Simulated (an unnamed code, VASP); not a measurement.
**One calculation of Be2H3, two programs**

File INCAR:

```
SYSTEM = Be2H3
PREC = Accurate
ENCUT = 600
EDIFF = 1E-6
ISMEAR = 0
SIGMA = 0.1
LREAL = .FALSE.
LASPH = .TRUE.
NELM = 80
ALGO = Normal
ISIF = 3
LWAVE = .FALSE.
LCHARG = .FALSE.
GGA = PE
IBRION = 2
NSW = 100
EDIFFG = -0.01
```

Contents of KPOINTS:

```
Automatic mesh
0
G
  18 18 8
  0 0 0
```

The input POSCAR:

```
Be2H3
1.0
    2.4734787854      0.0000000000      0.0000000000
   -1.2367393927      2.1420954639      0.0000000000
    0.0000000000      0.0000000000      5.7632085904
Be H
2 3
Direct
    0.3333333333      0.6666666667      0.1916000884
    0.6666666667      0.3333333333      0.8083999116
    0.0000000000      0.0000000000      0.0000000000
    0.3333333333      0.6666666667      0.6849068824
    0.6666666667      0.3333333333      0.3150931176
```

Input for the unnamed code:

```yaml
crystal:
  lattice:
    - [2.4734787854, 0.0, 0.0]
    - [-1.2367393927, 2.1420954639, 0.0]
    - [0.0, 0.0, 5.7632085904]
  atoms:
    - { symbol: Be, position: [0.3333333333, 0.6666666667, 0.1916000884] }
    - { symbol: Be, position: [0.6666666667, 0.3333333333, 0.8083999116] }
    - { symbol: H, position: [0.0, 0.0, 0.0] }
    - { symbol: H, position: [0.3333333333, 0.6666666667, 0.6849068824] }
    - { symbol: H, position: [0.6666666667, 0.3333333333, 0.3150931176] }
basis:
  ecutwfc: 420
kpoints:
  mp_grid: { grid: [18, 18, 8] }
hamiltonian:
  xc: pbe
scf:
  occupations: { method: gaussian, width: 0.1 }
output:
  forces: true
  stress: true
  eigenvalues: true
relax:
  adjacent_minimum: "off"
  f_tol: 0.01
  max_steps: 80
  cell: { stress_tol: 0.05 }
```

Alike in both runs: task relaxation of cell and atoms; functional PBE; k mesh 18 × 18 × 8; occupations gaussian, width 0.1 eV; no spin polarisation.

|  | VASP | unnamed code |
| --- | --- | --- |
| version | VASP 6.6.1 | unnamed code |
| potentials or method | VASP PAW PBE potentials, release 64 (Be, H) | scalar-relativistic, plane waves, PAW |
| plane-wave cutoff (eV) | 600 | 420 |
| valence electrons in the cell | 7 | 7 |

|  | VASP | unnamed code | unnamed code less VASP |
| --- | --- | --- | --- |
| gap on the k mesh at the Fermi level, each at its own relaxed structure (eV) | none | none | - |
| relaxed volume (Å³/atom) | 6.08 | 6.03 | -0.045 |
| relaxed length of the cell vector where the two differ most in proportion (Å) | 5.729 | 5.685 | -0.0441 |

A gap of «none» marks a metal or a gap that the smearing closes.

Cost of the runs:

|  | unnamed code | VASP |
| --- | --- | --- |
| wall time | 11 s | not given |
| run on | 1 thread | 1 core |
| processor | Intel Xeon 6975P-C (Granite Rapids) | Intel Xeon 6975P-C (Granite Rapids) |
| launch command | `dft run input.yaml --threads 1 --pin off --max-ram 2560MiB --backend cpu --events-out ev --progress --plain --runs-dir out` | `mpirun -np 1 vasp_std > vasp.out` |

Each time is that of a single run on a host shared with other jobs, which can slow it. The unnamed code's time covers its whole relaxation, of 5 steps. The unnamed code was a development build. These times show the scale of the cost.
